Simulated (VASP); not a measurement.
## Mn3Si: single point with LDA

Crystal: Mn3Si.

```xyz
4
Lattice="0.0000 2.9534 2.9534 2.9534 0.0000 2.9534 2.9534 2.9534 0.0000" Properties=species:S:1:pos:R:3 pbc="T T T"
Mn    2.9534    2.9534    2.9534
Mn    1.4767    1.4767    1.4767
Mn    4.4300    4.4300    4.4300
Si    0.0000    0.0000    0.0000
```

| Item | Value |
| --- | --- |
| Program | VASP 6.6.1 |
| Task | single point |
| Functional | LDA |
| Potentials or basis | VASP PAW LDA potentials, release 64 (Mn_pv, Si) |
| Cutoff | 520 eV |
| k mesh | 10 × 10 × 10 |
| Occupations | fermi-dirac, width 0.05 eV |
| Spin | no spin polarisation |

```yaml
Pressure: -41.7 GPa
Band_gap_on_the_k_mesh: zero (an odd number of electrons rules out a gap without spin polarisation)
```

Levels at points of the mesh, in eV from the Fermi level:
```
           k point  band 18  band 19  band 20  band 21  band 22  band 23  band 24  band 25
(0.00, 0.00, 0.00)    -1.82     0.30     0.30     0.30     0.38     0.38     0.79     0.79
(0.50, 0.00, 0.00)    -1.51    -0.75    -0.73    -0.73     0.30     0.30     0.45     0.45
(0.50, 0.50, 0.00)    -1.63    -0.99    -0.44    -0.44    -0.03     0.25     0.28     0.73
```

Run time: 64 s on 1 thread of Intel(R) Xeon(R) Platinum 8488C (Sapphire Rapids), on a shared host, peak memory 0.18 GiB.

Caveat: the cell stands under tension; the run has no spin polarisation. Spin polarisation is off, so any magnetic state and its effect on volume and gap are missing.
